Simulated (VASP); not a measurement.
Input of a VASP 6.6.1 run:

Contents of INCAR:

```
SYSTEM = AlNi
PREC = Accurate
ENCUT = 520
EDIFF = 1E-6
ISMEAR = 0
SIGMA = 0.15
LREAL = .False.
LASPH = .True.
NELM = 100
ALGO = Fast
ISIF = 2
LWAVE = .False.
LCHARG = .False.
GGA = PE
NBANDS = 14
```

Contents of KPOINTS:

```
Automatic mesh
0
Gamma
  20 20 18
  0 0 0
```

The input POSCAR:

```
AlNi
1.0
    1.8780696935     -1.8921125388      0.0000000000
    1.8780696935      1.8921125388      0.0000000000
    0.0000000000      0.0000000000      3.3027595847
Al Ni
1 1
Direct
    0.0000000000      0.0000000000      0.0000000000
    0.5000000000      0.5000000000      0.5000000000
```

Potentials or basis: VASP PAW PBE potentials, release 64 (Al, Ni).

Run with:

```sh
$ cat potpaw_PBE.64/Al/POTCAR potpaw_PBE.64/Ni/POTCAR > POTCAR
$ mpirun -np 1 vasp_std > vasp.out
```

**Question.** What does it give for the pressure?

**Answer.** 6.8 GPa.

**Question.** Estimate the band gap on the k mesh.

**Answer.** Zero (an odd number of electrons rules out a gap without spin polarisation).

Stress tensor (GPa, compression positive):
```
10.80  0.00  0.00
 0.00  9.62  0.00
 0.00  0.00 -0.10
```

Caveat: the stress differs along the axes, from -0 to 11 GPa. Spin polarisation is off, so any magnetic state and its effect on volume and gap are missing.

A run of the PBE single point behind this (2 atoms in its input) took 2.3 min on one MPI rank of Intel Xeon 6975P-C (Granite Rapids). The host was shared with other jobs, which can slow a run.
